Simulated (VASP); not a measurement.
Runs of VASP 6.6.1 on GaMo. The structure is that of space group P-6m2 (No. 187), or close to it. The cells are those of the table. 

| task | cell | k mesh | cutoff (eV) | gap on the mesh (eV) | pressure (GPa) | relaxed volume (Å³/atom) |
| --- | --- | --- | --- | --- | --- | --- |
| single point | a = 3.257, b = 3.257, c = 3.176 Å, angles 90.0, 90.0, 120.0°, 2 atoms | 6 × 6 × 6 | 520 | none | (a) | - |
| single point | a = 2.871, b = 2.871, c = 4.377 Å, angles 90.0, 90.0, 120.0°, 2 atoms | 24 × 24 × 12 | 520 | none | 0.4 | - |
| relaxation of cell and atoms | relaxed from a = 2.876, b = 2.876, c = 4.370 Å, angles 90.0, 90.0, 120.0°, 2 atoms | 24 × 24 × 12 | 600 | none | -0.1 | 15.66 |
| relaxation of cell and atoms | relaxed from a = 3.257, b = 3.257, c = 3.176 Å, angles 90.0, 90.0, 120.0°, 2 atoms | 6 × 6 × 6 | 600 | none | 0.2 | 15.64 |
| single point | a = 2.876, b = 2.876, c = 4.370 Å, angles 90.0, 90.0, 120.0°, 2 atoms | 6 × 6 × 6 | 520 | none | 0.2 | - |

Alike in all rows: level PBE; potentials or basis VASP PAW PBE potentials, release 64 (Ga_d, Mo_sv); no spin polarisation; smearing gaussian 0.1 eV.

Question: Estimate the missing entries.

Answer: (a) 31.4.

Caveats: some runs use coarse meshes; a cell axis changed by over 15 % at a fixed basis, so the end point is rough (at least some runs).

A k mesh can miss the band edges, and the runs leave out spin-orbit coupling on Ga, Mo.

A gap of «none» marks levels without a gap at the run's occupations.

Wall times with 2 atoms in the input: PBE single point (3 runs), 5 to 92 s each; PBE cell relaxation (2 runs), 83 s to 2.3 min each. They ran on one MPI rank of Intel Xeon 6975P-C (Granite Rapids). Launch command: `mpirun -np 1 vasp_std > vasp.out`. The times give a sense of scale, and aren't a controlled comparison. The hosts were shared, so the times are rough.
